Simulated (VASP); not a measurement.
Set up this calculation in VASP 6.6.1, as the native input.

```
Task                   : relaxation of cell and atoms
Functional             : PBE
Potentials or basis    : VASP PAW PBE potentials, release 64 (Pb_d, O)
Cutoff                 : 600 eV
k mesh                 : 12 × 12 × 12
Occupations            : gaussian, width 0.02 eV
Spin                   : no spin polarisation
Dipole correction      : no
Further INCAR settings : ALGO = Normal; EDIFF = 1e-07; IBRION = 2; EDIFFG = -0.01; NSW = 100; ISIF = 3
```

The structure of PbO lies in POSCAR:

```
PbO
1.0
    3.2142433274      0.0000000000      0.0000000000
    0.0000000000      3.2142433274      0.0000000000
    0.0000000000      0.0000000000      3.2142433274
Pb O
1 1
Direct
    0.5000000000      0.5000000000      0.5000000000
    0.0000000000      0.0000000000      0.0000000000
```

The cell was generated, and may not be a known phase.

These files were run (other wordings do the same):

INCAR

```
  ALGO = Normal
  EDIFF = 1E-7
  EDIFFG = -0.01
  ENCUT = 600
  GGA = PE
  GGA_COMPAT = F
  IBRION = 2
  ISIF = 3
  ISMEAR = 0
  LASPH = T
  LCHARG = F
  LREAL = F
  LWAVE = F
  NELM = 120
  NELMIN = 4
  NSW = 100
  PREC = Accurate
  SIGMA = 0.02
```

KPOINTS

```
k-points
0
Gamma
  12 12 12
```

Potentials or basis: VASP PAW PBE potentials, release 64 (Pb_d, O).

Launch:

```bash
$ cat potpaw_PBE.64/Pb_d/POTCAR potpaw_PBE.64/O/POTCAR > POTCAR
$ mpirun -np 1 vasp_std > vasp.out
```

Results of the run:

```yaml
Pressure_after_relaxing: 0.0 GPa
Band_gap_on_the_k_mesh: 0.17 eV (least direct gap 0.20 eV)
```

Caveat: the relaxation stopped at its first step, so nothing moved; spin-orbit coupling is left out, which moves the levels of the heavy elements.

Wall time 23 s on 1 thread of Intel Xeon 8481C (shared host), peak memory 0.19 GiB.
